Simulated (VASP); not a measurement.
# Cu2O (Pn-3m) in VASP: single point with LDA

Aim: the single point of Cu2O with LDA.

Program: VASP 6.6.1. These are calculated values, not measurements. Logs are shortened: lines on timing, memory, paths and dates and some standing lists are left out, and cuts for length are marked.

**1. The cell of the first run**

Symmetry: Pn-3m, No. 224, cubic system. The conventional cell has a = 4.165 Å, b = 4.165 Å, c = 4.165 Å, α = 90.00°, β = 90.00°, γ = 90.00°. Within 2.4 Å of Cu (site symmetry -3m) lie 2 O at 1.80 Å. O (site symmetry -43m) has 4 Cu at 1.80 Å within 2.4 Å.

**2. Single point, LDA**

Input file INCAR:

```
SYSTEM = Cu2O
ALGO = Normal
EDIFF = 1E-6
ENCUT = 600
GGA_COMPAT = .False.
ISIF = 2
ISMEAR = 0
LASPH = .True.
LCHARG = .False.
LREAL = .False.
LWAVE = .False.
NBANDS = 37
NELM = 120
PREC = Accurate
SIGMA = 0.02
```

Input file KPOINTS:

```
k-points
0
Gamma
  12 12 12
  0 0 0
```

Input file POSCAR:

```
Cu2O
1.0
    4.1646506100      0.0000000000      0.0000000000
    0.0000000000      4.1646506100      0.0000000000
    0.0000000000      0.0000000000      4.1646506100
Cu O
4 2
Direct
    0.2500000000      0.2500000000      0.7500000000
    0.7500000000      0.2500000000      0.2500000000
    0.2500000000      0.7500000000      0.2500000000
    0.7500000000      0.7500000000      0.7500000000
    0.5000000000      0.5000000000      0.5000000000
    0.0000000000      0.0000000000      0.0000000000
```

Potentials or basis: VASP PAW LDA potentials, release 64 (Cu, O).

The run is started by

```bash
cat potpaw_LDA.64/Cu/POTCAR potpaw_LDA.64/O/POTCAR > POTCAR
mpirun -np 1 vasp_std > vasp.out
```

OUTCAR:

```text
SYSTEM = Cu2O
   EDIFF = 1E-6
   ENCUT = 600
   ISIF = 2
   ISMEAR = 0
   LASPH = .True.
   LREAL = .False.
   NELM = 120
   PREC = Accurate

 ion  position               nearest neighbor table
   1  0.250  0.250  0.750-   5 1.80   6 1.80
   2  0.750  0.250  0.250-   5 1.80   6 1.80
   3  0.250  0.750  0.250-   5 1.80   6 1.80
   4  0.750  0.750  0.750-   5 1.80   6 1.80
   5  0.500  0.500  0.500-   1 1.80   2 1.80   3 1.80   4 1.80
   6  0.000  0.000  0.000-   1 1.80   2 1.80   3 1.80   4 1.80

  LATTYP: Found a simple cubic cell.
 ALAT       =     4.1646506100

  Lattice vectors:

 A1 = (   4.1646506100,   0.0000000000,   0.0000000000)
 A2 = (   0.0000000000,   4.1646506100,   0.0000000000)
 A3 = (   0.0000000000,   0.0000000000,   4.1646506100)

Analysis of symmetry for initial positions (statically):
=====================================================================
 Subroutine PRICEL returns:
 Original cell was already a primitive cell.

 Routine SETGRP: Setting up the symmetry group for a
 simple cubic supercell.

 Subroutine GETGRP returns: Found 48 space group operations
 (whereof 24 operations were pure point group operations)
 out of a pool of 48 trial point group operations.

The static configuration has the point symmetry T_d .
 The point group associated with its full space group is O_h .

Analysis of symmetry for dynamics (positions and initial velocities):
=====================================================================
 Subroutine PRICEL returns:
 Original cell was already a primitive cell.

 Routine SETGRP: Setting up the symmetry group for a
 simple cubic supercell.

 Subroutine GETGRP returns: Found 48 space group operations
 (whereof 24 operations were pure point group operations)
 out of a pool of 48 trial point group operations.

The dynamic configuration has the point symmetry T_d .
 The point group associated with its full space group is O_h .

 Subroutine INISYM returns: Found 48 space group operations
 (whereof 24 operations are pure point group operations),
 and found     1 'primitive' translations

----------------------------------------------------------------------------------------

                                     Primitive cell

  volume of cell :      72.2330

  direct lattice vectors                    reciprocal lattice vectors
     4.164650610  0.000000000  0.000000000     0.240116181  0.000000000  0.000000000
     0.000000000  4.164650610  0.000000000     0.000000000  0.240116181  0.000000000
     0.000000000  0.000000000  4.164650610     0.000000000  0.000000000  0.240116181

  length of vectors
     4.164650610  4.164650610  4.164650610     0.240116181  0.240116181  0.240116181

  position of ions in fractional coordinates (direct lattice)
     0.250000000  0.250000000  0.750000000
     0.750000000  0.250000000  0.250000000
     0.250000000  0.750000000  0.250000000
     0.750000000  0.750000000  0.750000000
     0.500000000  0.500000000  0.500000000
     0.000000000  0.000000000  0.000000000

  ion indices of the primitive-cell ions
   primitive index   ion index
                 1           1
                 2           2
                 3           3
                 4           4
                 5           5
                 6           6

----------------------------------------------------------------------------------------

 KPOINTS: k-points

Automatic generation of k-mesh.
 Grid dimensions read from file:
 generate k-points for:   12   12   12

 Generating k-lattice:

  Cartesian coordinates                     Fractional coordinates (reciprocal lattice)
     0.020009682  0.000000000  0.000000000     0.083333333  0.000000000  0.000000000
     0.000000000  0.020009682  0.000000000     0.000000000  0.083333333  0.000000000
     0.000000000  0.000000000  0.020009682     0.000000000  0.000000000  0.083333333

  Length of vectors
     0.020009682  0.020009682  0.020009682

  Shift w.r.t. Gamma in fractional coordinates (k-lattice)
     0.000000000  0.000000000  0.000000000

 Subroutine IBZKPT returns following result:
 ===========================================

 Found     84 irreducible k-points:

 Following reciprocal coordinates:
            Coordinates               Weight
  0.000000  0.000000  0.000000      1.000000
  0.083333  0.000000  0.000000      6.000000
  0.166667  0.000000  0.000000      6.000000
  0.250000  0.000000  0.000000      6.000000
  0.333333  0.000000  0.000000      6.000000
  0.416667  0.000000  0.000000      6.000000
[... 16 lines left out ...]
  0.333333  0.333333  0.000000     12.000000
  0.416667  0.333333  0.000000     24.000000
 [... further k-points ...]
   k-points           NKPTS =     84   k-points in BZ     NKDIM =     84   number of bands    NBANDS=     37
   number of dos      NEDOS =    301   number of ions     NIONS =      6
   total plane-waves  NPLWV =  46656
   dimension x,y,z NGX =    36 NGY =   36 NGZ =   36
   dimension x,y,z NGXF=    72 NGYF=   72 NGZF=   72
   ions per type =               4   2
   NGX,Y,Z   is equivalent  to a cutoff of  14.37, 14.37, 14.37 a.u.
   NGXF,Y,Z  is equivalent  to a cutoff of  28.74, 28.74, 28.74 a.u.
 SYSTEM =  Cu2O
   PREC   = accura    normal or accurate (medium, high low for compatibility)
   ISTART =      0    job   : 0-new  1-cont  2-samecut
   ICHARG =      2    charge: 1-file 2-atom 10-const
   ISPIN  =      1    spin polarized calculation?
   LNONCOLLINEAR =      F non collinear calculations
   LSORBIT =      F    spin-orbit coupling
   LASPH  =      T    aspherical Exc in radial PAW
   ENCUT  =  600.0 eV  44.10 Ry    6.64 a.u.   8.32  8.32  8.32*2*pi/ulx,y,z
   NELM   =    120;   NELMIN=  2; NELMDL= -5     # of ELM steps
   EDIFF  = 0.1E-05   stopping-criterion for ELM
   LREAL  =      F    real-space projection
   EDIFFG = 0.1E-04   stopping-criterion for IOM
   NSW    =      0    number of steps for IOM
   IBRION =     -1    ionic relax: 0-MD 1-quasi-New 2-CG
   NFREE  =      0    steps in history (QN), initial steepest desc. (CG)
   ISIF   =      2    stress and relaxation
   ISYM   =      2    0-nonsym 1-usesym 2-fastsym
   POTIM  = 0.5000    time-step for ionic-motion
   TEBEG  =    0.0;   TEEND  =   0.0 temperature during run
   PSTRESS=    0.0 pullay stress
   NELECT =      56.0000    total number of electrons
   NUPDOWN=      -1.0000    fix difference up-down
   EMIN   =  10.00;   EMAX   =-10.00  energy-range for DOS
   EFERMI =   0.00;   METHOD = LEGACY
   ISMEAR =     0;   SIGMA  =   0.02  broadening in eV -4-tet -1-fermi 0-gaus
   EFERMI_NEDOS =   21; number of points for ismear=-14 and -15
   IALGO  =     38    algorithm
   IMIX   =      4    mixing-type and parameters
     AMIX     =   0.40;   BMIX     =  1.00
     AMIX_MAG =   1.60;   BMIX_MAG =  1.00
  volume/ion in A,a.u.               =      12.04        81.24
  Fermi-wavevector in a.u.,A,eV,Ry     =   1.503923  2.842002 30.773445  2.261784
  Thomas-Fermi vector in A             =   2.614970
   LORBIT       =      0    0 simple, 1 ext, 2 COOP (PROOUT), +10 PAW based schemes
   GGA     = CA    functional components
   LHFCALC =     F    Hartree Fock is set to
   AEXX    =    0.0000 exact exchange contribution
   IVDW    =     0    specifies the selected vdW correction
   LEPSILON=     F    determine dielectric tensor
   LRPA    =     F    only Hartree local field effects (RPA)
 non-spin polarized calculation
 Gauss-broadening in eV      SIGMA  =   0.02
  energy-cutoff  :      600.00
  volume of cell :       72.23
 maximum number of plane-waves:      2469
 NGX is ok and might be reduce to    36

 number of electron      56.0000069 magnetization

 Free energy of the ion-electron system (eV)
  ---------------------------------------------------
  ext. energy  EPLUGINS =         0.00000000
  ---------------------------------------------------
  free energy    TOTEN  =       -32.59935285 eV

  energy without entropy =      -32.59935285  energy(sigma->0) =      -32.59935285

 E-fermi :   5.3467     XC(G=0): -11.8674

 val. band max:        5.2420834519   @ k =   0.0000   0.0000   0.0000
 cond. band min:       5.9610865997   @ k =   0.0000   0.0000   0.0000
 fundamental gap:      0.7190031478
 Fermi energy:         5.3466600225

 k-point     1 :       0.0000    0.0000    0.0000
  band No.  band energies     occupation
      1     -15.1806      2.00000
      2     -14.2499      2.00000
      3      -2.6491      2.00000
      4      -2.6491      2.00000
      5      -2.6491      2.00000
      6      -0.0710      2.00000
[... 29 lines left out ...]
     36      14.7323      0.00000
     37      14.7323      0.00000

 k-point     2 :       0.0833    0.0000    0.0000
  band No.  band energies     occupation
      1     -15.1648      2.00000
      2     -14.2656      2.00000
      3      -2.6280      2.00000
      4      -2.6205      2.00000
      5      -2.6205      2.00000
      6      -0.2822      2.00000
[... 29 lines left out ...]
     36      14.5444      0.00000
     37      14.5444      0.00000

 k-point     3 :       0.1667    0.0000    0.0000
  band No.  band energies     occupation
      1     -15.1185      2.00000
      2     -14.3120      2.00000
      3      -2.5648      2.00000
      4      -2.5369      2.00000
      5      -2.5369      2.00000
      6      -0.5926      2.00000
[... 29 lines left out ...]
     36      14.1269      0.00000
     37      14.1269      0.00000
[... 761 lines left out ...]
 k-point    23 :       0.3333    0.3333    0.0000
  band No.  band energies     occupation
      1     -14.8162      2.00000
      2     -14.5818      2.00000
      3      -2.7171      2.00000
      4      -2.3809      2.00000
      5      -1.7011      2.00000
      6      -1.4821      2.00000
[... 29 lines left out ...]
     36      13.9118      0.00000
     37      16.5881      0.00000

 k-point    24 :       0.4167    0.3333    0.0000
  band No.  band energies     occupation
      1     -14.7558      2.00000
      2     -14.6343      2.00000
      3      -2.7033      2.00000
      4      -2.5199      2.00000
      5      -1.6262      2.00000
      6      -1.4416      2.00000
[... 29 lines left out ...]
     36      13.6914      0.00000
     37      17.2197      0.00000

 [... further k-points ...]

------------------------ aborting loop because EDIFF is reached ----------------------------------------

  FORCE on cell =-STRESS in cart. coord.  units (eV):
  Direction    XX          YY          ZZ          XY          YZ          ZX
  --------------------------------------------------------------------------------------
  -------------------------------------------------------------------------------------
  Total        0.6122090      0.6122090      0.6122090      0.0000000      0.0000000     -0.0000000
  in kB       13.5792112     13.5792112     13.5792112      0.0000000      0.0000000     -0.0000000
  external PRESSURE =      13.5792112 kB  Pullay stress =       0.0000000 kB

 VOLUME and BASIS-vectors are now :
 -----------------------------------------------------------------------------
  energy-cutoff  :      600.00
  volume of cell :       72.23
      direct lattice vectors                 reciprocal lattice vectors
     4.164650610  0.000000000  0.000000000     0.240116181  0.000000000  0.000000000
     0.000000000  4.164650610  0.000000000     0.000000000  0.240116181  0.000000000
     0.000000000  0.000000000  4.164650610     0.000000000  0.000000000  0.240116181

 POSITION                                       TOTAL-FORCE (eV/Angst)
 -----------------------------------------------------------------------------------
      1.04116      1.04116      3.12349        -0.000000      0.000000     -0.000000
      3.12349      1.04116      1.04116        -0.000000     -0.000000      0.000000
      1.04116      3.12349      1.04116         0.000000      0.000000      0.000000
      3.12349      3.12349      3.12349         0.000000      0.000000     -0.000000
      2.08233      2.08233      2.08233        -0.000000     -0.000000      0.000000
      0.00000      0.00000      0.00000        -0.000000      0.000000      0.000000
 -----------------------------------------------------------------------------------
    total drift:                                0.000000     -0.000000      0.000000

  FREE ENERGIE OF THE ION-ELECTRON SYSTEM (eV)
  ---------------------------------------------------
  free  energy   TOTEN  =       -32.5993528509 eV

  energy  without entropy=      -32.5993528509  energy(sigma->0) =      -32.59935285
```

Wall time 8.5 min (1 thread of Oxide Virtual Turin-like, shared host); peak memory 0.28 GiB.

Results:

| Item | Value |
| --- | --- |
| Free energy | -32.5994 eV |
| Pressure | 1.4 GPa |
| Band gap on the k mesh | 0.72 eV |

Levels at points of the mesh, in eV from the valence-band top:
```
           k point  band 24  band 25  band 26  band 27  band 28  band 29  band 30  band 31  band 32  band 33
(0.00, 0.00, 0.00)    -1.74    -1.74     0.00     0.00     0.00     0.72     1.00     1.00     8.32     8.32
(0.50, 0.00, 0.00)    -1.87    -1.31    -1.31    -0.45    -0.45     2.45     2.45     4.21     4.21     7.73
(0.50, 0.50, 0.00)    -1.64    -1.33    -1.33    -0.74    -0.74     1.96     1.96     4.00     4.00     6.96
(0.50, 0.50, 0.50)    -1.80    -1.09    -0.63    -0.63    -0.63     2.35     2.35     2.35     5.12     5.12
```

Caveat: semilocal functionals underestimate gaps, and a narrow one can read as zero.
